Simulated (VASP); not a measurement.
# IrRu (P-6m2) in VASP: single point with LDA

Aim: the single point of IrRu with LDA.

All numbers are computed with VASP 6.6.1; they aren't measurements. Logs are shortened: lines on timing, memory, paths and dates and some standing lists are left out, and cuts for length are marked.

### Step 1. The cell of the first run

The structure is hexagonal, space group P-6m2 (No. 187). Conventional cell: a = 2.725 Å, b = 2.725 Å, c = 4.331 Å, α = 90.00°, β = 90.00°, γ = 120.00°. Ru (site symmetry -6m2) has 6 Ir at 2.68 Å and 6 Ru at 2.72 Å within 3.5 Å. Ir (site symmetry -6m2) has 6 Ru at 2.68 Å and 6 Ir at 2.72 Å within 3.5 Å.

### Step 2. Single point, LDA

Input file INCAR:

```
SYSTEM = IrRu
  PREC = Accurate
  ENCUT = 500
  EDIFF = 1E-6
  ISMEAR = 0
  SIGMA = 0.05
  LREAL = .FALSE.
  LASPH = .TRUE.
  NELM = 120
  ALGO = Normal
  ISIF = 2
  LWAVE = .FALSE.
  LCHARG = .FALSE.
  GGA = CA
  NBANDS = 18
  GGA_COMPAT = .FALSE.
```

Input file KPOINTS:

```
regular mesh
0
G
  15 15 8
  0 0 0
```

Input file POSCAR:

```
IrRu
1.0
    2.7249110840      0.0000000000      0.0000000000
   -1.3624555420      2.3598422218      0.0000000000
    0.0000000000      0.0000000000      4.3306976446
Ru Ir
1 1
Direct
    0.6666666700      0.3333333300      0.0000000000
    0.0000000000      0.0000000000      0.5000000000
```

Potentials or basis: VASP PAW LDA potentials, release 64 (Ru_pv, Ir).

Launch:

```bash
cat potpaw_LDA.64/Ru_pv/POTCAR potpaw_LDA.64/Ir/POTCAR > POTCAR
mpirun -np 1 vasp_std > vasp.out
```

OUTCAR:

```text
SYSTEM = IrRu
   PREC = Accurate
   ENCUT = 500
   EDIFF = 1E-6
   ISMEAR = 0
   LREAL = .FALSE.
   LASPH = .TRUE.
   NELM = 120
   ISIF = 2
   GGA = CA

 ion  position               nearest neighbor table
   1  0.667  0.333  0.000-   2 2.68   2 2.68   2 2.68   2 2.68   2 2.68   2 2.68
   2  0.000  0.000  0.500-   1 2.68   1 2.68   1 2.68   1 2.68   1 2.68   1 2.68

  LATTYP: Found a hexagonal cell.
 ALAT       =     2.7249110840
 C/A-ratio  =     1.5892987004

  Lattice vectors:

 A1 = (   2.7249110840,   0.0000000000,   0.0000000000)
 A2 = (  -1.3624555420,   2.3598422218,   0.0000000000)
 A3 = (   0.0000000000,   0.0000000000,   4.3306976446)

Analysis of symmetry for initial positions (statically):
=====================================================================
 Subroutine PRICEL returns:
 Original cell was already a primitive cell.

 Routine SETGRP: Setting up the symmetry group for a
 hexagonal supercell.

 Subroutine GETGRP returns: Found 12 space group operations
 (whereof 12 operations were pure point group operations)
 out of a pool of 24 trial point group operations.

The static configuration has the point symmetry D_3h.

Analysis of symmetry for dynamics (positions and initial velocities):
=====================================================================
 Subroutine PRICEL returns:
 Original cell was already a primitive cell.

 Routine SETGRP: Setting up the symmetry group for a
 hexagonal supercell.

 Subroutine GETGRP returns: Found 12 space group operations
 (whereof 12 operations were pure point group operations)
 out of a pool of 24 trial point group operations.

The dynamic configuration has the point symmetry D_3h.

 Subroutine INISYM returns: Found 12 space group operations
 (whereof 12 operations are pure point group operations),
 and found     1 'primitive' translations

----------------------------------------------------------------------------------------

                                     Primitive cell

  volume of cell :      27.8479

  direct lattice vectors                    reciprocal lattice vectors
     2.724911084  0.000000000  0.000000000     0.366984452  0.211878572  0.000000000
    -1.362455542  2.359842222  0.000000000     0.000000000  0.423757144  0.000000000
     0.000000000  0.000000000  4.330697645     0.000000000  0.000000000  0.230909678

  length of vectors
     2.724911084  2.724911084  4.330697645     0.423757144  0.423757144  0.230909678

  position of ions in fractional coordinates (direct lattice)
     0.666666670  0.333333330  0.000000000
     0.000000000  0.000000000  0.500000000

  ion indices of the primitive-cell ions
   primitive index   ion index
                 1           1
                 2           2

----------------------------------------------------------------------------------------

 KPOINTS: regular mesh

Automatic generation of k-mesh.
 Grid dimensions read from file:
 generate k-points for:   15   15    8

 Generating k-lattice:

  Cartesian coordinates                     Fractional coordinates (reciprocal lattice)
     0.024465630  0.014125238  0.000000000     0.066666667  0.000000000  0.000000000
     0.000000000  0.028250476  0.000000000     0.000000000  0.066666667  0.000000000
     0.000000000  0.000000000  0.028863710     0.000000000  0.000000000  0.125000000

  Length of vectors
     0.028250476  0.028250476  0.028863710

  Shift w.r.t. Gamma in fractional coordinates (k-lattice)
     0.000000000  0.000000000  0.000000000

 Subroutine IBZKPT returns following result:
 ===========================================

 Found    135 irreducible k-points:

 Following reciprocal coordinates:
            Coordinates               Weight
  0.000000  0.000000  0.000000      1.000000
  0.066667  0.000000  0.000000      6.000000
  0.133333  0.000000  0.000000      6.000000
  0.200000  0.000000  0.000000      6.000000
  0.266667  0.000000  0.000000      6.000000
  0.333333  0.000000  0.000000      6.000000
[... 16 lines left out ...]
  0.333333  0.200000  0.000000     12.000000
  0.400000  0.200000  0.000000      6.000000
 [... further k-points ...]
   k-points           NKPTS =    135   k-points in BZ     NKDIM =    135   number of bands    NBANDS=     18
   number of dos      NEDOS =    301   number of ions     NIONS =      2
   total plane-waves  NPLWV =  12800
   dimension x,y,z NGX =    20 NGY =   20 NGZ =   32
   dimension x,y,z NGXF=    40 NGYF=   40 NGZF=   64
   ions per type =               1   1
   NGX,Y,Z   is equivalent  to a cutoff of  12.20, 12.20, 12.28 a.u.
   NGXF,Y,Z  is equivalent  to a cutoff of  24.40, 24.40, 24.57 a.u.
 SYSTEM =  IrRu
   PREC   = accura    normal or accurate (medium, high low for compatibility)
   ISTART =      0    job   : 0-new  1-cont  2-samecut
   ICHARG =      2    charge: 1-file 2-atom 10-const
   ISPIN  =      1    spin polarized calculation?
   LNONCOLLINEAR =      F non collinear calculations
   LSORBIT =      F    spin-orbit coupling
   LASPH  =      T    aspherical Exc in radial PAW
   ENCUT  =  500.0 eV  36.75 Ry    6.06 a.u.   4.97  4.97  7.90*2*pi/ulx,y,z
   NELM   =    120;   NELMIN=  2; NELMDL= -5     # of ELM steps
   EDIFF  = 0.1E-05   stopping-criterion for ELM
   LREAL  =      F    real-space projection
   EDIFFG = 0.1E-04   stopping-criterion for IOM
   NSW    =      0    number of steps for IOM
   IBRION =     -1    ionic relax: 0-MD 1-quasi-New 2-CG
   NFREE  =      0    steps in history (QN), initial steepest desc. (CG)
   ISIF   =      2    stress and relaxation
   ISYM   =      2    0-nonsym 1-usesym 2-fastsym
   POTIM  = 0.5000    time-step for ionic-motion
   TEBEG  =    0.0;   TEEND  =   0.0 temperature during run
   PSTRESS=    0.0 pullay stress
   NELECT =      23.0000    total number of electrons
   NUPDOWN=      -1.0000    fix difference up-down
   EMIN   =  10.00;   EMAX   =-10.00  energy-range for DOS
   EFERMI =   0.00;   METHOD = LEGACY
   ISMEAR =     0;   SIGMA  =   0.05  broadening in eV -4-tet -1-fermi 0-gaus
   EFERMI_NEDOS =   21; number of points for ismear=-14 and -15
   IALGO  =     38    algorithm
   IMIX   =      4    mixing-type and parameters
     AMIX     =   0.40;   BMIX     =  1.00
     AMIX_MAG =   1.60;   BMIX_MAG =  1.00
  volume/ion in A,a.u.               =      13.92        93.96
  Fermi-wavevector in a.u.,A,eV,Ry     =   1.535983  2.902587 32.099457  2.359244
  Thomas-Fermi vector in A             =   2.642695
   LORBIT       =      0    0 simple, 1 ext, 2 COOP (PROOUT), +10 PAW based schemes
   GGA     = CA    functional components
   LHFCALC =     F    Hartree Fock is set to
   AEXX    =    0.0000 exact exchange contribution
   IVDW    =     0    specifies the selected vdW correction
   LEPSILON=     F    determine dielectric tensor
   LRPA    =     F    only Hartree local field effects (RPA)
 non-spin polarized calculation
 Gauss-broadening in eV      SIGMA  =   0.05
  energy-cutoff  :      500.00
  volume of cell :       27.85
 maximum number of plane-waves:       732
 NGX is ok and might be reduce to    20

 number of electron      23.0000006 magnetization

 Free energy of the ion-electron system (eV)
  ---------------------------------------------------
  ext. energy  EPLUGINS =         0.00000000
  ---------------------------------------------------
  free energy    TOTEN  =       -21.04727943 eV

  energy without entropy =      -21.04381906  energy(sigma->0) =      -21.04554924

 E-fermi :  11.5422     XC(G=0): -14.2322

 val. band max:       11.5343712123   @ k =   0.3333   0.0000   0.2500
 cond. band min:      11.5594782827   @ k =   0.1333   0.0000   0.5000
 fundamental gap:      0.0251070703
 Fermi energy:        11.5421982563

 k-point     1 :       0.0000    0.0000    0.0000
  band No.  band energies     occupation
      1     -31.5820      2.00000
      2     -31.1012      2.00000
      3     -31.1012      2.00000
      4       1.5083      2.00000
      5       4.4595      2.00000
      6       7.9251      2.00000
[... 10 lines left out ...]
     17      21.3745      0.00000
     18      26.0386      0.00000

 k-point     2 :       0.0667    0.0000    0.0000
  band No.  band energies     occupation
      1     -31.5782      2.00000
      2     -31.1327      2.00000
      3     -31.1085      2.00000
      4       1.6831      2.00000
      5       4.5880      2.00000
      6       7.6901      2.00000
[... 10 lines left out ...]
     17      21.3743      0.00000
     18      26.3386      0.00000

 k-point     3 :       0.1333    0.0000    0.0000
  band No.  band energies     occupation
      1     -31.5675      2.00000
      2     -31.2211      2.00000
      3     -31.1292      2.00000
      4       2.1841      2.00000
      5       4.9276      2.00000
      6       7.2837      2.00000
[... 10 lines left out ...]
     17      21.3740      0.00000
     18      26.9950      0.00000

 k-point     4 :       0.2000    0.0000    0.0000
  band No.  band energies     occupation
      1     -31.5515      2.00000
      2     -31.3498      2.00000
      3     -31.1594      2.00000
      4       2.9280      2.00000
      5       5.2988      2.00000
      6       6.9796      2.00000
[... 375 lines left out ...]
      4       5.4013      2.00000
      5       5.5818      2.00000
      6       5.9923      2.00000
[... 10 lines left out ...]
     17      21.3710      0.00000
     18      21.9774      0.00000

 k-point    23 :       0.3333    0.2000    0.0000
  band No.  band energies     occupation
      1     -31.7070      2.00000
      2     -31.4894      2.00000
      3     -31.4066      2.00000
      4       5.3119      2.00000
      5       5.3536      2.00000
      6       6.0265      2.00000
[... 10 lines left out ...]
     17      21.3694      0.00000
     18      22.0795      0.00000

 k-point    24 :       0.4000    0.2000    0.0000
  band No.  band energies     occupation
      1     -31.7207      2.00000
      2     -31.4862      2.00000
      3     -31.4229      2.00000
      4       5.2191      2.00000
      5       5.3058      2.00000
      6       6.0381      2.00000
[... 10 lines left out ...]
     17      21.3706      0.00000
     18      22.7084      0.00000

 [... further k-points ...]

------------------------ aborting loop because EDIFF is reached ----------------------------------------

  FORCE on cell =-STRESS in cart. coord.  units (eV):
  Direction    XX          YY          ZZ          XY          YZ          ZX
  --------------------------------------------------------------------------------------
  -------------------------------------------------------------------------------------
  Total       -1.8658423     -1.8658423     -1.6428024     -0.0000000      0.0000000      0.0000000
  in kB     -107.3476021   -107.3476021    -94.5154386     -0.0000000      0.0000000      0.0000000
  external PRESSURE =    -103.0702143 kB  Pullay stress =       0.0000000 kB

 VOLUME and BASIS-vectors are now :
 -----------------------------------------------------------------------------
  energy-cutoff  :      500.00
  volume of cell :       27.85
      direct lattice vectors                 reciprocal lattice vectors
     2.724911084  0.000000000  0.000000000     0.366984452  0.211878572  0.000000000
    -1.362455542  2.359842222  0.000000000     0.000000000  0.423757144  0.000000000
     0.000000000  0.000000000  4.330697645     0.000000000  0.000000000  0.230909678

 POSITION                                       TOTAL-FORCE (eV/Angst)
 -----------------------------------------------------------------------------------
      1.36246      0.78661      0.00000         0.000000      0.000000      0.000000
      0.00000      0.00000      2.16535        -0.000000      0.000000      0.000000
 -----------------------------------------------------------------------------------
    total drift:                               -0.000013      0.000007      0.000000

  FREE ENERGIE OF THE ION-ELECTRON SYSTEM (eV)
  ---------------------------------------------------
  free  energy   TOTEN  =       -21.0472794322 eV

  energy  without entropy=      -21.0438190576  energy(sigma->0) =      -21.04554924
```

Wall time 32 s (1 thread of Intel Xeon 8481C, shared host); peak memory 0.18 GiB.

What came out:

```yaml
Free_energy: -21.0473 eV
Pressure: -10.3 GPa
Band_gap_on_the_k_mesh: zero (an odd number of electrons rules out a gap without spin polarisation)
```

Caveat: the cell stands under tension; spin-orbit coupling is left out, which moves the levels of the heavy elements.

The gap in the log of VASP goes by the Fermi energy; the results here count the filled bands.